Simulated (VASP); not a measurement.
Input of a VASP 6.6.1 run:

The input INCAR:

```
PREC = Accurate
ENCUT = 520
EDIFF = 1E-6
ISMEAR = 1
SIGMA = 0.15
LREAL = False
LASPH = True
NELM = 80
ALGO = Normal
ISIF = 2
LWAVE = False
LCHARG = True
LELF = True
LVHAR = True
NBANDS = 23
```

Contents of KPOINTS:

```
regular mesh
0
Gamma
  8 8 4
```

Contents of POSCAR:

```
Li2RuN2
1.0
    3.0504976747      0.0000000000      0.0000000000
   -1.5252488374      2.6418084805      0.0000000000
    0.0000000000      0.0000000000      5.0020997688
Li Ru N
2 1 2
Direct
    0.6666666667      0.3333333333      0.3652906616
    0.3333333333      0.6666666667      0.6347093384
    0.0000000000      0.0000000000      0.0000000000
    0.6666666667      0.3333333333      0.7811137715
    0.3333333333      0.6666666667      0.2188862285
```

Potentials or basis: VASP PAW LDA potentials, release 64 (Li_sv, Ru_pv, N).

The run is started by

```console
$ cat potpaw_LDA.64/Li_sv/POTCAR potpaw_LDA.64/Ru_pv/POTCAR potpaw_LDA.64/N/POTCAR > POTCAR
$ mpirun -np 1 vasp_std > vasp.out
```

Question: Predict the band gap on the k mesh.

Answer: Zero (bands 15 and 16 overlap by 0.55 eV).

Question: Predict the largest force.

Answer: 0.027 eV/Å.

Forces in eV/Å, atoms in the order of the input:
```
Li   0.000  0.000  0.010
Li   0.000  0.000 -0.010
Ru   0.000  0.000  0.000
N    0.000  0.000 -0.027
N    0.000  0.000  0.027
```

The LDA single point behind this (5 atoms in its input) took 18 s on one MPI rank of Intel Xeon 8481C. The host was shared with other jobs.
